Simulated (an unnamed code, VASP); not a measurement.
# Si4Se3 in VASP and in the unnamed code

```
CELL_PARAMETERS angstrom
3.49048 2.01523 5.50867
-3.49048 2.01523 5.50867
0.00000 -4.03046 5.50867
ATOMIC_POSITIONS crystal
Si 0.22466 0.22466 0.22466
Si 0.67350 0.28884 0.67350
Si 0.67350 0.67350 0.28884
Si 0.28884 0.67350 0.67350
Se 0.47652 0.97822 0.47652
Se 0.47652 0.47652 0.97822
Se 0.97822 0.47652 0.47652
```

Alike in both runs: functional PBE; k mesh 3 × 3 × 3; occupations gaussian, width 0.2 eV; no spin polarisation.

The unnamed code relaxed the structure, and its values are those at the end. VASP's run is a single point on that final structure, the one shown.

|  | VASP | unnamed code |
| --- | --- | --- |
| version | VASP 6.6.1 | unnamed code |
| potentials or method | VASP PAW PBE potentials, release 64 (Si, Se) | scalar-relativistic, plane waves, PAW |
| plane-wave cutoff (eV) | 500 | 420 |
| valence electrons in the cell | 34 | 64 |

The unnamed code gave:

```
gap on the k mesh at the Fermi level (eV) : 1.92
least direct gap on the mesh (eV)         : 2.09
pressure (GPa)                            : 0.1
rms of the force components (eV/Å)        : 0.029
```

What did VASP give for the same quantities?

gap on the k mesh at the Fermi level (eV): 1.93; least direct gap on the mesh (eV): 2.10; pressure (GPa): 0.1; rms of the force components (eV/Å): 0.031.

With one functional, cell and mesh, what is left measures potentials, basis and numerics. VASP's potentials hold 34 valence electrons a cell and the unnamed code's 64, so a difference there can come from the potentials and not from the codes.

Run times:

|  | VASP | unnamed code |
| --- | --- | --- |
| wall time | not given | 137 s |
| run on | 1 core | 1 thread |
| processor | Intel Xeon 8259CL | Intel Xeon at 2.5 GHz (Skylake/Cascade Lake) |
| launch command | `mpirun -np 1 vasp_std > vasp.out` | `dft run input.yaml --threads 1 --pin off --max-ram 2560MiB --backend cpu --events-out ev --progress --plain --runs-dir out` |

Each time is that of a single run on a host shared with other jobs, which can slow it. The unnamed code's time covers its whole relaxation, of 14 steps. The unnamed code was a development build. These times show the scale of the cost.
